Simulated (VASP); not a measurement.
Set up this calculation in VASP 6.6.1, as the native input.

| Item | Value |
| --- | --- |
| Task | single point |
| Functional | RPBE |
| Potentials or basis | VASP PAW PBE potentials, release 64 (Sn_d, Ge_d, O) |
| Cutoff | 600 eV |
| k mesh | 6 × 6 × 6 |
| Occupations | methfessel-paxton, width 0.05 eV |
| Spin | no spin polarisation |
| Dipole correction | no |
| Further INCAR settings | ALGO = Normal; EDIFF = 1e-06; NBANDS = 50 |

The structure of Sn3GeO4 lies in POSCAR:

```
Sn3GeO4
1.0
    5.1713410611      0.0016582754      0.0014668117
   -0.0776760904      5.5459084960     -0.0075573249
   -0.0242495455     -0.2182049135      5.7856064310
Sn Ge O
3 1 4
Direct
    0.9428910522      0.5451834097      0.2204227443
    0.4475705936      0.9784687571      0.2160422791
    0.4391574352      0.4548227490      0.7735452247
    0.9400063696      0.0403690713      0.8016327313
    0.8067444386      0.3516929768      0.9104282222
    0.3198628186      0.6259492806      0.0952595201
    0.8183475489      0.8804945427      0.0752358475
    0.2854197432      0.1230192125      0.9074304307
```

The input as run:

INCAR

```
SYSTEM = Sn3GeO4
ALGO     = Normal         ! electronic algorithm
EDIFF    = 1E-6           ! SCF threshold, eV
ENCUT    = 600            ! plane-wave cutoff, eV
GGA      = RP             ! functional
GGA_COMPAT= .False.      
ISIF     = 2              ! what is computed and relaxed
ISMEAR   = 1              ! smearing method
KPAR     = 4            
LASPH    = .True.         ! aspherical terms in the spheres
LCHARG   = .False.        ! write CHGCAR
LREAL    = .False.        ! projectors in reciprocal space
LWAVE    = .False.        ! write WAVECAR
NBANDS   = 50             ! bands
NELM     = 120            ! most SCF steps
PREC     = Accurate       ! precision mode
SIGMA    = 0.05           ! smearing width, eV
```

KPOINTS

```
k-points
0
Gamma
  6 6 6
  0 0 0
```

Potentials or basis: VASP PAW PBE potentials, release 64 (Sn_d, Ge_d, O).

The run is started by

```console
$ cat potpaw_PBE.64/Sn_d/POTCAR potpaw_PBE.64/Ge_d/POTCAR potpaw_PBE.64/O/POTCAR > POTCAR
$ mpirun -np 4 vasp_std > vasp.out
```

It gave:

The pressure is 2.3 GPa, the largest force is 0.290 eV/Å and the band gap on the k mesh is 1.72 eV (least direct gap 1.89 eV).

Caveat: the PAW data sets were made with another functional, which shifts forces and pressure a little; spin-orbit coupling is left out, which moves the levels of the heavy elements.

Wall time 4.3 min on 4 MPI ranks on Intel(R) Xeon(R) Platinum 8375C CPU @ 2.90GHz (Ice Lake), with other jobs on the host, peak memory 0.96 GiB a rank.
